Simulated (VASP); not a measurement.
# PbO: single point with PBE

Crystal: PbO.

```
CELL_PARAMETERS angstrom
0.00000 2.89142 2.61719
2.89142 0.00000 2.61719
2.89142 2.89142 0.00000
ATOMIC_POSITIONS crystal
Pb 0.00000 0.00000 0.00000
O 0.25000 0.25000 0.25000
```

This cell differs from its parent crystal: epitaxial xy strain +3.3%.

```yaml
Program: VASP 6.6.1
Task: single point
Functional: PBE
Potentials_or_basis: VASP PAW PBE potentials, release 64 (Pb_d, O)
Cutoff: 600 eV
k_mesh: 8 × 8 × 8
Occupations: fermi-dirac, width 0.02 eV
Spin: no spin polarisation
Dipole_correction: no
Further_INCAR_settings: ALGO = Normal; EDIFF = 1e-06; NBANDS = 17
```

```
Pressure               : 2.1 GPa
Band gap on the k mesh : 0.38 eV (least direct gap 0.52 eV)
```

Stress tensor (GPa, compression positive):
```
1.97 0.00 0.00
0.00 1.97 0.00
0.00 0.00 2.34
```

Levels at points of the mesh, in eV from the valence-band top:
| k point | band 7 | band 8 | band 9 | band 10 | band 11 | band 12 | band 13 | band 14 |
| --- | --- | --- | --- | --- | --- | --- | --- | --- |
| (0.00, 0.00, 0.00) | -6.94 | -2.42 | -2.42 | -2.17 | 5.04 | 5.36 | 5.36 | 8.13 |
| (0.50, 0.00, 0.00) | -7.93 | -2.96 | -2.65 | -2.31 | 2.34 | 5.09 | 5.75 | 8.71 |
| (0.50, 0.50, 0.00) | -7.54 | -3.81 | -3.81 | -0.53 | 0.39 | 5.55 | 5.55 | 6.43 |
| (0.50, 0.00, 0.50) | -8.11 | -3.46 | -3.42 | -0.13 | 0.38 | 5.42 | 6.33 | 6.46 |

Wall time 50 s on 1 thread of Intel Xeon 8481C, on a shared host, peak memory 0.21 GiB.

Caveat: the cell differs from its parent crystal (epitaxial xy strain +3.3%); the structure was generated, so it needn't be the stable form of PbO; spin-orbit coupling is left out, which moves the levels of the heavy elements. A k mesh can miss the band edges.
